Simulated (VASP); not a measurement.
Input of a VASP 6.6.1 run:

INCAR

```
SYSTEM = Ca2Al2O3
PREC     = Accurate       ! precision mode
ENCUT    = 600            ! plane-wave cutoff, eV
EDIFF    = 1E-6           ! SCF threshold, eV
ISMEAR   = 0              ! smearing method
SIGMA    = 0.2            ! smearing width, eV
LREAL    = .False.        ! projectors in reciprocal space
LASPH    = .True.         ! aspherical terms in the spheres
NELM     = 60             ! most SCF steps
ALGO     = Normal         ! electronic algorithm
ISIF     = 3              ! what is computed and relaxed
LWAVE    = .False.        ! write WAVECAR
LCHARG   = .False.        ! write CHGCAR
GGA      = PE             ! functional
IBRION   = 2              ! ionic algorithm
NSW      = 80             ! ionic steps
EDIFFG   = -0.025         ! ionic threshold
KPAR     = 4
```

Contents of KPOINTS:

```
regular mesh
0
Gamma
  6 6 6
  0 0 0
```

File POSCAR:

```
Ca2Al2O3
1.0
    2.6753216881      1.5614598623      4.1218121462
   -2.7923787266      1.5534380703      4.2004028165
   -0.0654755949     -3.1521414550      4.1749945906
Ca Al O
2 2 3
Direct
   -0.0161200780      0.0086889022     -0.0479180284
    0.4871335627      0.5220867841      0.5163267615
    0.7516038693      0.7742050649      0.7990811208
    0.2844561125      0.1904983008      0.2825848057
    0.4804838114      1.0157308126      0.0183483321
   -0.0029793527      0.0166880603      0.4667950139
    1.0154220748      0.4721020751     -0.0352180056
```

Potentials or basis: VASP PAW PBE potentials, release 64 (Ca_sv, Al, O).

Run with:

```sh
$ cat potpaw_PBE.64/Ca_sv/POTCAR potpaw_PBE.64/Al/POTCAR potpaw_PBE.64/O/POTCAR > POTCAR
$ mpirun -np 4 vasp_std > vasp.out
```

Problem. Predict the relaxed cell.

Solution. a = 5.223 Å, b = 5.214 Å, c = 5.227 Å, α = 62.16°, β = 62.12°, γ = 62.11°.

Problem. Estimate the band gap on the k mesh.

Solution. Zero (bands 22 and 23 overlap by 0.44 eV).

Problem. Estimate the relaxed volume.

Solution. 15.06 Å³/atom.

Step by step:
```tsv
step	energy change (eV)	largest force (eV/Å)	pressure (GPa)	volume (Å³)
1	0.0000	4.1846	4.30	107.25
2	-1.0985	3.0695	-6.15	113.73
3	-1.1564	2.7645	-4.85	112.35
4	-1.7667	1.4580	-1.50	106.71
5	-1.8288	1.0271	0.76	104.24
6	-1.8298	1.0059	0.49	104.54
7	-1.8878	0.5334	0.57	104.90
8	-1.8889	0.4318	0.52	104.86
9	-1.9171	0.2757	-0.01	105.72
10	-1.9187	0.3377	-0.15	105.97
11	-1.9326	0.1532	-0.28	106.12
12	-1.9342	0.1848	-0.33	106.18
13	-1.9395	0.1245	0.02	105.69
14	-1.9398	0.1769	0.14	105.54
15	-1.9436	0.0821	0.04	105.45
16	-1.9440	0.1028	0.00	105.42
17	-1.9455	0.1229	0.06	105.37
18	-1.9455	0.1260	0.06	105.37
19	-1.9472	0.0902	0.03	105.43
20	-1.9485	0.1202	0.01	105.54
21	-1.9496	0.1100	-0.04	105.58
22	-1.9525	0.1108	-0.14	105.68
23	-1.9556	0.1472	-0.34	105.89
24	-1.9596	0.1382	-0.08	105.59
25	-1.9624	0.1881	0.37	105.11
26	-1.9657	0.1398	0.31	105.12
27	-1.9687	0.0999	0.20	105.12
28	-1.9688	0.1026	0.21	105.12
29	-1.9700	0.0883	0.04	105.32
30	-1.9704	0.0729	-0.15	105.54
31	-1.9711	0.0534	-0.05	105.48
32	-1.9714	0.0698	0.06	105.40
33	-1.9717	0.0196	-0.02	105.44
```

The PBE cell relaxation behind this (7 atoms in its input) took 26 min on 4 MPI ranks of Intel Xeon Platinum 8559C (Emerald Rapids). The host was shared, so the time is rough.
